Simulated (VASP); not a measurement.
# BN (P2_1/m) in VASP: notebook

BN is run at these levels: r2SCAN; tasks: single point.

All numbers are computed with VASP 6.6.1; they aren't measurements. Logs are shortened: lines on timing, memory, paths and dates and some standing lists are left out, and cuts for length are marked.

### Step 1. The cell of the first run

The structure is monoclinic, space group P2_1/m (No. 11). Conventional cell: a = 2.504 Å, b = 6.661 Å, c = 2.504 Å, α = 90.00°, β = 120.00°, γ = 90.00°. Within 1.9 Å of B (site symmetry m) lie 3 N at 1.45 Å. Within 1.9 Å of N (site symmetry m) lie 3 B at 1.45 Å.

### Step 2. Single point, r2SCAN

POSCAR reads:

```
BN
1.0
    2.5039917043      0.0000000000      0.0000000000
   -1.2519958522      2.1685204268      0.0000000000
    0.0000000000      0.0000000000      6.6612000000
B N
2 2
Direct
    0.3600591824      0.6862313460      0.2500000000
    0.6399408176      0.3137686540      0.7500000000
    0.3066461145      0.6471302666      0.7500000000
    0.6933538855      0.3528697334      0.2500000000
```

INCAR.step1 reads:

```
ALGO     = Normal         # electronic algorithm
EDIFF    = 1E-4           # SCF threshold, eV
ENCUT    = 520            # plane-wave cutoff, eV
GGA      = PE             # functional
ISMEAR   = 0              # smearing method
LASPH    = True           # aspherical terms in the spheres
LCHARG   = False          # write CHGCAR
LREAL    = False          # projectors in reciprocal space
LWAVE    = True           # write WAVECAR
NBANDS   = 16             # bands
NELM     = 100            # most SCF steps
PREC     = Accurate       # precision mode
SIGMA    = 0.05           # smearing width, eV
```

INCAR.step2 reads:

```
ALGO     = Normal         # electronic algorithm
EDIFF    = 1E-6           # SCF threshold, eV
ENCUT    = 520            # plane-wave cutoff, eV
ISIF     = 2              # what is computed and relaxed
ISMEAR   = 0              # smearing method
ISTART   = 1            
LASPH    = True           # aspherical terms in the spheres
LCHARG   = False          # write CHGCAR
LMIXTAU  = True         
LREAL    = False          # projectors in reciprocal space
LWAVE    = False          # write WAVECAR
METAGGA  = R2SCAN         # meta-GGA
NBANDS   = 16             # bands
NELM     = 100            # most SCF steps
PREC     = Accurate       # precision mode
SIGMA    = 0.05           # smearing width, eV
```

KPOINTS reads:

```
k-points
0
Gamma
  12 12 4
```

Potentials or basis: VASP PAW PBE potentials, release 64 (B, N).

Run with:

```console
> cat potpaw_PBE.64/B/POTCAR potpaw_PBE.64/N/POTCAR > POTCAR
> cp INCAR.step1 INCAR
> mpirun -np 1 vasp_std > vasp.out
> cp INCAR.step2 INCAR
> mpirun -np 1 vasp_std > vasp.out
```

OUTCAR:

```text
EDIFF = 1E-6
   ENCUT = 520
   ISIF = 2
   ISMEAR = 0
   ISTART = 1
   LASPH = True
   LREAL = False
   METAGGA = R2SCAN
   NELM = 100
   PREC = Accurate

 ion  position               nearest neighbor table
   1  0.360  0.686  0.250-   4 1.45   4 1.45   4 1.45
   2  0.640  0.314  0.750-   3 1.45   3 1.45   3 1.45
   3  0.307  0.647  0.750-   2 1.45   2 1.45   2 1.45
   4  0.693  0.353  0.250-   1 1.45   1 1.45   1 1.45

  LATTYP: Found a hexagonal cell.
 ALAT       =     2.5039917043
 C/A-ratio  =     2.6602324555

  Lattice vectors:

 A1 = (   2.5039917043,   0.0000000000,   0.0000000000)
 A2 = (  -1.2519958522,   2.1685204268,   0.0000000000)
 A3 = (   0.0000000000,   0.0000000000,   6.6612000000)

Analysis of symmetry for initial positions (statically):
=====================================================================
 Subroutine PRICEL returns:
 Original cell was already a primitive cell.

 Routine SETGRP: Setting up the symmetry group for a
 hexagonal supercell.

 Subroutine GETGRP returns: Found  4 space group operations
 (whereof  2 operations were pure point group operations)
 out of a pool of 24 trial point group operations.

The static configuration has the point symmetry S_2 .
 The point group associated with its full space group is C_2h.

Analysis of symmetry for dynamics (positions and initial velocities):
=====================================================================
 Subroutine PRICEL returns:
 Original cell was already a primitive cell.

 Routine SETGRP: Setting up the symmetry group for a
 hexagonal supercell.

 Subroutine GETGRP returns: Found  4 space group operations
 (whereof  2 operations were pure point group operations)
 out of a pool of 24 trial point group operations.

The dynamic configuration has the point symmetry S_2 .
 The point group associated with its full space group is C_2h.

 Subroutine INISYM returns: Found  4 space group operations
 (whereof  2 operations are pure point group operations),
 and found     1 'primitive' translations

----------------------------------------------------------------------------------------

                                     Primitive cell

  volume of cell :      36.1700

  direct lattice vectors                    reciprocal lattice vectors
     2.503991704  0.000000000  0.000000000     0.399362345  0.230571958  0.000000000
    -1.251995852  2.168520427  0.000000000     0.000000000  0.461143915  0.000000000
     0.000000000  0.000000000  6.661200000     0.000000000  0.000000000  0.150123101

  length of vectors
     2.503991704  2.503991704  6.661200000     0.461143915  0.461143915  0.150123101

  position of ions in fractional coordinates (direct lattice)
     0.360059182  0.686231346  0.250000000
     0.639940818  0.313768654  0.750000000
     0.306646114  0.647130267  0.750000000
     0.693353886  0.352869733  0.250000000

  ion indices of the primitive-cell ions
   primitive index   ion index
                 1           1
                 2           2
                 3           3
                 4           4

----------------------------------------------------------------------------------------

 KPOINTS: k-points

Automatic generation of k-mesh.
 Grid dimensions read from file:
 generate k-points for:   12   12    4

 Generating k-lattice:

  Cartesian coordinates                     Fractional coordinates (reciprocal lattice)
     0.033280195  0.019214330  0.000000000     0.083333333 -0.000000000  0.000000000
     0.000000000  0.038428660  0.000000000     0.000000000  0.083333333  0.000000000
     0.000000000  0.000000000  0.037530775     0.000000000  0.000000000  0.250000000

  Length of vectors
     0.038428660  0.038428660  0.037530775

  Shift w.r.t. Gamma in fractional coordinates (k-lattice)
     0.000000000  0.000000000  0.000000000

 Subroutine IBZKPT returns following result:
 ===========================================

 Found    222 irreducible k-points:

 Following reciprocal coordinates:
            Coordinates               Weight
  0.000000  0.000000  0.000000      1.000000
  0.083333  0.000000  0.000000      2.000000
  0.000000  0.083333  0.000000      2.000000
 -0.083333  0.083333  0.000000      2.000000
  0.166667  0.000000  0.000000      2.000000
  0.000000  0.166667  0.000000      2.000000
[... 16 lines left out ...]
  0.166667  0.083333  0.000000      2.000000
 -0.083333  0.250000  0.000000      2.000000
 [... further k-points ...]
   k-points           NKPTS =    222   k-points in BZ     NKDIM =    222   number of bands    NBANDS=     16
   number of dos      NEDOS =    301   number of ions     NIONS =      4
   total plane-waves  NPLWV =  20000
   dimension x,y,z NGX =    20 NGY =   20 NGZ =   50
   dimension x,y,z NGXF=    40 NGYF=   40 NGZF=  100
   ions per type =               2   2
   NGX,Y,Z   is equivalent  to a cutoff of  13.28, 13.28, 12.48 a.u.
   NGXF,Y,Z  is equivalent  to a cutoff of  26.56, 26.56, 24.96 a.u.
 SYSTEM =  unknown system
   PREC   = accura    normal or accurate (medium, high low for compatibility)
   ISTART =      1    job   : 0-new  1-cont  2-samecut
   ICHARG =      0    charge: 1-file 2-atom 10-const
   ISPIN  =      1    spin polarized calculation?
   LNONCOLLINEAR =      F non collinear calculations
   LSORBIT =      F    spin-orbit coupling
   LASPH  =      T    aspherical Exc in radial PAW
   ENCUT  =  520.0 eV  38.22 Ry    6.18 a.u.   4.66  4.66 12.39*2*pi/ulx,y,z
   NELM   =    100;   NELMIN=  2; NELMDL=  0     # of ELM steps
   EDIFF  = 0.1E-05   stopping-criterion for ELM
   LREAL  =      F    real-space projection
   EDIFFG = 0.1E-04   stopping-criterion for IOM
   NSW    =      0    number of steps for IOM
   IBRION =     -1    ionic relax: 0-MD 1-quasi-New 2-CG
   NFREE  =      0    steps in history (QN), initial steepest desc. (CG)
   ISIF   =      2    stress and relaxation
   ISYM   =      2    0-nonsym 1-usesym 2-fastsym
   POTIM  = 0.5000    time-step for ionic-motion
   TEBEG  =    0.0;   TEEND  =   0.0 temperature during run
   PSTRESS=    0.0 pullay stress
   NELECT =      16.0000    total number of electrons
   NUPDOWN=      -1.0000    fix difference up-down
   EMIN   =  10.00;   EMAX   =-10.00  energy-range for DOS
   EFERMI =   0.00;   METHOD = LEGACY
   ISMEAR =     0;   SIGMA  =   0.05  broadening in eV -4-tet -1-fermi 0-gaus
   EFERMI_NEDOS =   21; number of points for ismear=-14 and -15
   IALGO  =     38    algorithm
   IMIX   =      4    mixing-type and parameters
     AMIX     =   0.40;   BMIX     =  1.00
     AMIX_MAG =   1.60;   BMIX_MAG =  1.00
  volume/ion in A,a.u.               =       9.04        61.02
  Fermi-wavevector in a.u.,A,eV,Ry     =   1.247379  2.357205 21.170055  1.555955
  Thomas-Fermi vector in A             =   2.381514
   LORBIT       =      0    0 simple, 1 ext, 2 COOP (PROOUT), +10 PAW based schemes
   METAGGA = R2SCAN    functional components
   LHFCALC =     F    Hartree Fock is set to
   AEXX    =    0.0000 exact exchange contribution
   IVDW    =     0    specifies the selected vdW correction
   LEPSILON=     F    determine dielectric tensor
   LRPA    =     F    only Hartree local field effects (RPA)
 non-spin polarized calculation
 Gauss-broadening in eV      SIGMA  =   0.05
  energy-cutoff  :      520.00
  volume of cell :       36.17
 maximum number of plane-waves:       992
   NGX =  9   NGY =  9   NGZ = 25

 number of electron      15.9999998 magnetization

 Free energy of the ion-electron system (eV)
  ---------------------------------------------------
  ext. energy  EPLUGINS =         0.00000000
  ---------------------------------------------------
  free energy    TOTEN  =       -38.59249976 eV

  energy without entropy =      -38.59249976  energy(sigma->0) =      -38.59249976

 E-fermi :   2.3096     XC(G=0): -10.7171

 val. band max:        2.0266304466   @ k =  -0.2500  -0.4167   0.0000
 cond. band min:       6.7139520259   @ k =   0.0000   0.5000   0.0000
 fundamental gap:      4.6873215792
 Fermi energy:         2.3096021547

 k-point     1 :       0.0000    0.0000    0.0000
  band No.  band energies     occupation
      1     -16.8014      2.00000
      2     -16.5174      2.00000
      3      -4.3718      2.00000
      4      -2.2159      2.00000
      5       0.6352      2.00000
      6       0.6356      2.00000
[... 8 lines left out ...]
     15      15.0403      0.00000
     16      16.3028      0.00000

 k-point     2 :       0.0833    0.0000    0.0000
  band No.  band energies     occupation
      1     -16.6598      2.00000
      2     -16.3803      2.00000
      3      -4.1778      2.00000
      4      -2.0411      2.00000
      5       0.0485      2.00000
      6       0.0824      2.00000
[... 8 lines left out ...]
     15      15.5477      0.00000
     16      15.7421      0.00000

 k-point     3 :       0.0000    0.0833    0.0000
  band No.  band energies     occupation
      1     -16.6598      2.00000
      2     -16.3803      2.00000
      3      -4.1778      2.00000
      4      -2.0408      2.00000
      5       0.0468      2.00000
      6       0.0796      2.00000
[... 8 lines left out ...]
     15      15.5497      0.00000
     16      15.7443      0.00000

 k-point     4 :      -0.0833    0.0833    0.0000
  band No.  band energies     occupation
      1     -16.6598      2.00000
      2     -16.3803      2.00000
      3      -4.1778      2.00000
      4      -2.0409      2.00000
      5       0.0474      2.00000
      6       0.0803      2.00000
[... 8 lines left out ...]
     15      15.5479      0.00000
     16      15.7423      0.00000

 k-point     5 :       0.1667    0.0000    0.0000
  band No.  band energies     occupation
      1     -16.2431      2.00000
      2     -15.9772      2.00000
      3      -3.6028      2.00000
      4      -1.5282      2.00000
      5      -1.4384      2.00000
      6      -1.4008      2.00000
[... 8 lines left out ...]
     15      16.7241      0.00000
     16      16.7509      0.00000

 k-point     6 :       0.0000    0.1667    0.0000
  band No.  band energies     occupation
      1     -16.2433      2.00000
      2     -15.9770      2.00000
      3      -3.6033      2.00000
      4      -1.5266      2.00000
      5      -1.4448      2.00000
      6      -1.3981      2.00000
[... 8 lines left out ...]
     15      16.7374      0.00000
     16      16.7512      0.00000
[... 267 lines left out ...]
 k-point    21 :      -0.0833    0.1667    0.0000
  band No.  band energies     occupation
      1     -16.3806      2.00000
      2     -16.1099      2.00000
      3      -3.7935      2.00000
      4      -1.6958      2.00000
      5      -0.9122      2.00000
      6      -0.8968      2.00000
[... 8 lines left out ...]
     15      15.9474      0.00000
     16      16.8514      0.00000

 k-point    22 :      -0.1667    0.0833    0.0000
  band No.  band energies     occupation
      1     -16.3805      2.00000
      2     -16.1100      2.00000
      3      -3.7932      2.00000
      4      -1.6968      2.00000
      5      -0.9158      2.00000
      6      -0.8885      2.00000
[... 8 lines left out ...]
     15      15.9296      0.00000
     16      16.8478      0.00000

 k-point    23 :       0.1667    0.0833    0.0000
  band No.  band energies     occupation
      1     -15.8395      2.00000
      2     -15.5876      2.00000
      3      -3.0399      2.00000
      4      -2.4830      2.00000
      5      -2.4503      2.00000
      6      -1.0335      2.00000
[... 8 lines left out ...]
     15      17.4405      0.00000
     16      18.3795      0.00000

 k-point    24 :      -0.0833    0.2500    0.0000
  band No.  band energies     occupation
      1     -15.8399      2.00000
      2     -15.5872      2.00000
      3      -3.0410      2.00000
      4      -2.4891      2.00000
      5      -2.4477      2.00000
      6      -1.0304      2.00000
[... 8 lines left out ...]
     15      17.4614      0.00000
     16      18.4886      0.00000

 [... further k-points ...]

------------------------ aborting loop because EDIFF is reached ----------------------------------------

  FORCE on cell =-STRESS in cart. coord.  units (eV):
  Direction    XX          YY          ZZ          XY          YZ          ZX
  --------------------------------------------------------------------------------------
  -------------------------------------------------------------------------------------
  Total       -0.1278938     -0.1571333      0.1352766      0.0138855      0.0000000      0.0000000
  in kB       -5.6651459     -6.9603299      5.9921723      0.6150688      0.0000000      0.0000000
  external PRESSURE =      -2.2111012 kB  Pullay stress =       0.0000000 kB

 VOLUME and BASIS-vectors are now :
 -----------------------------------------------------------------------------
  energy-cutoff  :      520.00
  volume of cell :       36.17
      direct lattice vectors                 reciprocal lattice vectors
     2.503991704  0.000000000  0.000000000     0.399362345  0.230571958  0.000000000
    -1.251995852  2.168520427  0.000000000     0.000000000  0.461143915  0.000000000
     0.000000000  0.000000000  6.661200000     0.000000000  0.000000000  0.150123101

 POSITION                                       TOTAL-FORCE (eV/Angst)
 -----------------------------------------------------------------------------------
      0.04243      1.48811      1.66530        -0.002976     -0.003893      0.000000
      1.20957      0.68041      4.99590         0.002976      0.003893      0.000000
     -0.04237      1.40332      4.99590         0.007070      0.005049      0.000000
      1.29436      0.76521      1.66530        -0.007070     -0.005049      0.000000
 -----------------------------------------------------------------------------------
    total drift:                                0.000000     -0.000000     -0.000000

  FREE ENERGIE OF THE ION-ELECTRON SYSTEM (eV)
  ---------------------------------------------------
  free  energy   TOTEN  =       -38.5924997565 eV

  energy  without entropy=      -38.5924997565  energy(sigma->0) =      -38.59249976
```

Wall time 3.6 min (1 thread of AMD EPYC 9R45 (Zen 5), shared host); peak memory 0.2 GiB.

What came out:

- Free energy: -38.5925 eV
- Pressure: -0.2 GPa
- Largest force: 0.009 eV/Å
- Band gap on the k mesh: 4.69 eV (least direct gap 5.10 eV)

Forces in eV/Å, atoms in the order of the input:
```
B   -0.003 -0.004  0.000
B    0.003  0.004  0.000
N    0.007  0.005  0.000
N   -0.007 -0.005  0.000
```

Stress tensor (GPa, compression positive):
```
-0.57  0.06  0.00
 0.06 -0.70  0.00
 0.00  0.00  0.60
```

Caveat: the PAW data sets were made with another functional, which shifts forces and pressure a little. A k mesh can miss the band edges.

### Step 3. Single point, r2SCAN

POSCAR reads:

```
BN
1.0
    2.5039917043      0.0000000000      0.0000000000
   -1.2519958522      2.1685204268      0.0000000000
    0.0000000000      0.0000000000      6.6612000000
B N
2 2
Direct
    0.3199704088      0.6568843270      0.2500000000
    0.6800295912      0.3431156730      0.7500000000
    0.3466769427      0.6764348667      0.7500000000
    0.6533230573      0.3235651333      0.2500000000
```

INCAR.step1 reads:

```
PREC = Accurate ; ENCUT = 520
ISMEAR = 0 ; SIGMA = 0.05
LREAL = F ; LASPH = T
NELM = 60 ; NBANDS = 16
GGA = PE ; ALGO = Normal
EDIFF = 1E-4 ; LWAVE = T
LCHARG = F
```

INCAR.step2 reads:

```
PREC = Accurate ; ENCUT = 520
EDIFF = 1E-6 ; ISMEAR = 0
SIGMA = 0.05 ; LREAL = F
LASPH = T ; NELM = 60
ALGO = Normal ; ISIF = 2
LWAVE = F ; LCHARG = T
METAGGA = R2SCAN ; LMIXTAU = T
LELF = T ; LVHAR = T
NBANDS = 16 ; ISTART = 1
```

KPOINTS reads:

```
regular mesh
0
Gamma
  12 12 4
```

Potentials or basis: VASP PAW PBE potentials, release 64 (B, N).

Run with:

```console
> cat potpaw_PBE.64/B/POTCAR potpaw_PBE.64/N/POTCAR > POTCAR
> cp INCAR.step1 INCAR
> mpirun -np 1 vasp_std > vasp.out
> cp INCAR.step2 INCAR
> mpirun -np 1 vasp_std > vasp.out
```

It took 3.6 min on 1 thread of AMD EPYC 9R45 (Zen 5), shared host; peak memory 0.2 GiB.

It converged, with:

```yaml
Free_energy: -38.5931 eV
Pressure: -0.2 GPa
Largest_force: 0.003 eV/Å
Band_gap_on_the_k_mesh: 4.75 eV (least direct gap 5.17 eV)
```

Forces on the atoms (eV/Å):
```
B    0.002  0.002  0.000
B   -0.002 -0.002  0.000
N   -0.002 -0.003  0.000
N    0.002  0.003  0.000
```

Stress tensor (GPa, compression positive):
```
-0.65 -0.03  0.00
-0.03 -0.59  0.00
 0.00  0.00  0.57
```

Levels at points of the mesh, in eV from the valence-band top:
```
           k point  band 4  band 5  band 6  band 7  band 8  band 9  band 10  band 11  band 12  band 13
(0.00, 0.00, 0.00)   -4.22   -1.37   -1.37   -1.33   -1.33    5.60    11.02    12.28    12.29    12.41
(0.50, 0.00, 0.00)   -9.20   -4.31   -4.24   -1.48   -0.41    4.75     6.39    10.19    10.66    13.22
(0.00, 0.50, 0.00)   -9.22   -4.31   -4.24   -1.43   -0.49    4.94     6.23    10.19    10.64    13.30
(0.50, 0.50, 0.00)   -9.21   -4.31   -4.24   -1.45   -0.47    4.89     6.28    10.19    10.65    13.28
(0.00, 0.00, 0.50)   -5.42   -1.35   -1.35   -1.35   -1.35    8.08     8.08    12.34    12.34    12.35
(0.50, 0.00, 0.50)   -9.25   -4.27   -4.27   -0.93   -0.93    5.33     5.33    10.61    10.61    14.30
(0.00, 0.50, 0.50)   -9.25   -4.27   -4.27   -0.93   -0.93    5.33     5.33    10.62    10.62    14.28
(0.50, 0.50, 0.50)   -9.25   -4.27   -4.27   -0.93   -0.93    5.33     5.33    10.62    10.62    14.29
```

Caveat: the PAW data sets were made with another functional, which shifts forces and pressure a little.
